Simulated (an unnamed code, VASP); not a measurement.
**MgF2 in VASP and in the unnamed code**

```xyz
6
Lattice="4.6813 0.0000 0.0000 0.0000 4.6813 0.0000 0.0000 0.0000 3.3265" Properties=species:S:1:pos:R:3 pbc="T T T"
Mg    0.0000    0.0000   -0.2720
Mg    2.3407    2.3407    1.3912
F     1.2604    1.2604    0.1360
F     1.0803    3.6010    1.7993
F     3.4210    3.4210    0.1360
F     3.6010    1.0803    1.7993
```

Alike in both runs: task single point; functional PBE; k mesh 6 × 6 × 8; occupations gaussian, width 0.02 eV; no spin polarisation.

|  | VASP | unnamed code |
| --- | --- | --- |
| version | VASP 6.6.1 | unnamed code |
| potentials or method | VASP PAW PBE potentials, release 64 (Mg, F), cutoff 520 eV | scalar-relativistic, plane waves, PAW |
| valence electrons in the cell | 32 | 48 |

VASP gave:

* gap on the k mesh at the Fermi level (eV): 6.27
* least direct gap on the mesh (eV): 6.27
* pressure (GPa): 2.7
* traceless stress, the component that is largest in VASP (GPa): -4.07
* rms of the force components (eV/Å): 0.652

Problem. Estimate the unnamed code's values.

Solution. gap on the k mesh at the Fermi level (eV): 6.32; least direct gap on the mesh (eV): 6.32; pressure (GPa): 3.3; traceless stress, the component that is largest in VASP (GPa): -3.99; rms of the force components (eV/Å): 0.646.

Atom by atom the forces differ by 0.007 eV/Å (rms over components). The functional is the same, so the differences come from potentials, cutoffs and numerics. VASP's potentials hold 32 valence electrons a cell and the unnamed code's 48, so a difference there can come from the potentials and not from the codes.
